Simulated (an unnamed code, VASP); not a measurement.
Te2Mo in VASP and in the unnamed code

INCAR

```
ALGO = Normal
DIPOL = 0.5 0.5 0.285
EDIFF = 1E-6
ENCUT = 520
GGA = PE
IDIPOL = 3
ISIF = 2
ISMEAR = -1
LASPH = T
LCHARG = F
LDIPOL = T
LREAL = F
LWAVE = F
NBANDS = 20
NELM = 100
PREC = Accurate
SIGMA = 0.02
```

File KPOINTS:

```
k-points
0
Gamma
  12 12 1
```

POSCAR

```
Te2Mo
1.0
    3.4901339362      0.0000000000      0.0000000000
   -1.7450669681      3.0842292361      0.0000000000
    0.0000000000      0.0000000000     31.5341825584
Mo Te
1 2
Direct
    0.3342930556      0.6685861113      0.2854045759
    0.6661868055      0.3323736110      0.3425465828
    0.6661868055      0.3323736110      0.2282625690
```

Input for the unnamed code:

```yaml
crystal:
  lattice:
    - [3.4901339362, 0.0, 0.0]
    - [-1.7450669681, 3.0842292361, 0.0]
    - [0.0, 0.0, 31.5341825584]
  atoms:
    - { symbol: Mo, position: [0.3342930556, 0.6685861113, 0.2854045759] }
    - { symbol: Te, position: [0.6661868055, 0.332373611, 0.3425465828] }
    - { symbol: Te, position: [0.6661868055, 0.332373611, 0.228262569] }
  periodic: [true, true, false]
kpoints:
  mp_grid: { grid: [12, 12, 1] }
  band_path:
    path:
      - [0.0, 0.0, 0.0]
      - [0.5, 0.0, 0.0]
      - [0.3333333333, 0.3333333333, 0.0]
      - [0.328125, 0.335938, 0.0]
      - [0.325521, 0.335937, 0.0]
    npoints: 1
hamiltonian:
  xc: pbe
scf:
  occupations: { method: fermi_dirac, width: 0.02 }
  n_extra_bands: 4
output:
  forces: true
  stress: true
  eigenvalues: true
```

Change from the starting cell: uniaxial_x strain -2.0%.

Alike in both runs: task single point; functional PBE; k mesh 12 × 12 × 1; occupations fermi-dirac, width 0.02 eV; no spin polarisation.

|  | VASP | unnamed code |
| --- | --- | --- |
| version | VASP 6.6.1 | unnamed code |
| potentials or method | VASP PAW PBE potentials, release 64 (Mo_sv, Te) | plane waves, PAW |
| plane-wave cutoff (eV) | 520 | 420 |
| valence electrons in the cell | 26 | 46 |

|  | VASP | unnamed code | unnamed code less VASP |
| --- | --- | --- | --- |
| gap on the k mesh at the Fermi level (eV) | 1.13 | 1.13 | +0.001 |
| rms of the force components (eV/Å) | 0.115 | 0.109 | -0.0063 |

Atom by atom the forces differ by 0.006 eV/Å (rms over components). VASP's potentials hold 26 valence electrons a cell and the unnamed code's 46, so a difference there can come from the potentials and not from the codes.

Neither program's run includes spin-orbit coupling.

Cost of the runs:

|  | VASP | unnamed code |
| --- | --- | --- |
| wall time | not given | 15 s |
| run on | 1 core | 2 threads |
| processor | Intel Xeon 6975P-C (Granite Rapids) | AMD EPYC 7R13 (Zen 3) |
| launch command | `mpirun -np 1 vasp_std > vasp.out` | `dft run input.yaml --threads 2 --pin off --max-ram 18432MiB --backend cpu --events-out ev --progress --plain --runs-dir out` |

Each run was timed once on a shared host, so it is rough. A time includes anything else that the run computed. The unnamed code was a development build.
